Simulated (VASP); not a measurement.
A run of VASP 6.6.1 is set up as follows.

Contents of INCAR:

```
ALGO = Normal ; EDIFF = 1E-6
ENCUT = 520 ; GGA = PE
GGA_COMPAT = F ; ISIF = 2
ISMEAR = -1 ; ISPIN = 2
KPAR = 4 ; LASPH = T
LCHARG = T ; LORBIT = 11
LREAL = Auto ; LVHAR = T
LWAVE = F ; MAGMOM = 1 0 0 0 0 0 0 0 0 0 0 0 0 0 0 0 0 0 0 0 0 0 0 0 0 0 0 0 0 0 0 0 0 0 0 0 0 0 0 0 0 0 0 0 0 0 0 0 0 0 0 0 0 0
NBANDS = 150 ; NELM = 200
PREC = Accurate ; SIGMA = 0.01
```

The input KPOINTS:

```
k-points
0
Gamma
  3 3 3
```

Contents of POSCAR:

```
Al26CdN27
1.0
    0.0000000000      5.9070000000      5.9070000000
    5.9070000000      0.0000000000      5.9070000000
    5.9070000000      5.9070000000      0.0000000000
Cd Al N
1 26 27
Direct
    0.0000000000      0.0000000000      0.0000000000
    0.0000000000      0.0000000000      0.3346791537
    0.0000000000      0.0000000000      0.6653208463
    0.0000000000      0.3346791537      0.0000000000
   -0.0003533806      0.3334511269      0.3334511269
    0.0000000000      0.3346791537      0.6653208463
    0.0000000000      0.6653208463      0.0000000000
    0.0000000000      0.6653208463      0.3346791537
    0.0003533806      0.6665488731      0.6665488731
    0.3346791537      0.0000000000      0.0000000000
    0.3334511269     -0.0003533806      0.3334511269
    0.3346791537      0.0000000000      0.6653208463
    0.3334511269      0.3334511269     -0.0003533806
    0.3334511269      0.3334511269      0.3334511269
    0.3356000988      0.3356000988      0.6643999012
    0.3346791537      0.6653208463      0.0000000000
    0.3356000988      0.6643999012      0.3356000988
    0.3356000988      0.6643999012      0.6643999012
    0.6653208463      0.0000000000      0.0000000000
    0.6653208463      0.0000000000      0.3346791537
    0.6665488731      0.0003533806      0.6665488731
    0.6653208463      0.3346791537      0.0000000000
    0.6643999012      0.3356000988      0.3356000988
    0.6643999012      0.3356000988      0.6643999012
    0.6665488731      0.6665488731      0.0003533806
    0.6643999012      0.6643999012      0.3356000988
    0.6665488731      0.6665488731      0.6665488731
    0.1666735724      0.1666735724      0.1666735724
    0.1666735724      0.1666735724      0.4999792829
    0.1779700739      0.1779700739      0.8220299261
    0.1666735724      0.4999792829      0.1666735724
    0.1668354073      0.5000000000      0.5000000000
    0.1668354073      0.5000000000      0.8331645927
    0.1779700739      0.8220299261      0.1779700739
    0.1668354073      0.8331645927      0.5000000000
    0.1779700739      0.8220299261      0.8220299261
    0.4999792829      0.1666735724      0.1666735724
    0.5000000000      0.1668354073      0.5000000000
    0.5000000000      0.1668354073      0.8331645927
    0.5000000000      0.5000000000      0.1668354073
    0.5000000000      0.5000000000      0.5000000000
    0.5000000000      0.5000000000      0.8331645927
    0.5000000000      0.8331645927      0.1668354073
    0.5000000000      0.8331645927      0.5000000000
    0.5000207171      0.8333264276      0.8333264276
    0.8220299261      0.1779700739      0.1779700739
    0.8331645927      0.1668354073      0.5000000000
    0.8220299261      0.1779700739      0.8220299261
    0.8331645927      0.5000000000      0.1668354073
    0.8331645927      0.5000000000      0.5000000000
    0.8333264276      0.5000207171      0.8333264276
    0.8220299261      0.8220299261      0.1779700739
    0.8333264276      0.8333264276      0.5000207171
    0.8333264276      0.8333264276      0.8333264276
```

Potentials or basis: VASP PAW PBE potentials, release 64 (Cd, Al, N).

The run is started by

```sh
$ cat potpaw_PBE.64/Cd/POTCAR potpaw_PBE.64/Al/POTCAR potpaw_PBE.64/N/POTCAR > POTCAR
$ mpirun -np 4 vasp_std > vasp.out
```

Q: What does it give for the net moment?

A: 0.55 μB per cell.

Q: Estimate the site moments.

A: Cd +0.06; Al -0.00, +0.00 (each value once); N +0.00, +0.04, +0.01 (each value once) μB.

Q: Estimate the pressure.

A: 38.3 GPa.

Q: Predict the largest force.

A: 0.160 eV/Å.

Forces in eV/Å, atoms in the order of the input:
```
Cd   0.000  0.000  0.000
Al   0.018  0.018  0.000
Al  -0.018 -0.018  0.000
Al   0.018  0.000  0.018
Al   0.011 -0.011 -0.011
Al   0.000 -0.018  0.018
Al  -0.018  0.000 -0.018
Al   0.000  0.018 -0.018
Al  -0.011  0.011  0.011
Al   0.000  0.018  0.018
Al  -0.011  0.011 -0.011
Al  -0.018  0.000  0.018
Al  -0.011 -0.011  0.011
Al   0.011  0.011  0.011
Al   0.000  0.000 -0.011
Al  -0.018  0.018  0.000
Al   0.000 -0.011  0.000
Al   0.011  0.000  0.000
Al   0.000 -0.018 -0.018
Al   0.018  0.000 -0.018
Al   0.011 -0.011  0.011
Al   0.018 -0.018  0.000
Al  -0.011  0.000  0.000
Al   0.000  0.011  0.000
Al   0.011  0.011 -0.011
Al   0.000  0.000  0.011
Al  -0.011 -0.011 -0.011
N   -0.004 -0.004 -0.004
N    0.004  0.004 -0.004
N    0.000  0.000  0.160
N    0.004 -0.004  0.004
N    0.000  0.001  0.001
N   -0.001  0.000  0.001
N    0.000  0.160  0.000
N   -0.001  0.001  0.000
N   -0.160  0.000  0.000
N   -0.004  0.004  0.004
N    0.001  0.000  0.001
N    0.000 -0.001  0.001
N    0.001  0.001  0.000
N    0.000  0.000  0.000
N   -0.001 -0.001  0.000
N    0.000  0.001 -0.001
N   -0.001  0.000 -0.001
N    0.004 -0.004 -0.004
N    0.160  0.000  0.000
N    0.001 -0.001  0.000
N    0.000 -0.160  0.000
N    0.001  0.000 -0.001
N    0.000 -0.001 -0.001
N   -0.004  0.004 -0.004
N    0.000  0.000 -0.160
N   -0.004 -0.004  0.004
N    0.004  0.004  0.004
```

Time and hardware: the PBE single point behind this (54 atoms in its input) took 4.5 min (wall time) on 4 MPI ranks of Intel Xeon Platinum 8488C (Sapphire Rapids). The host was shared, so the time is rough.
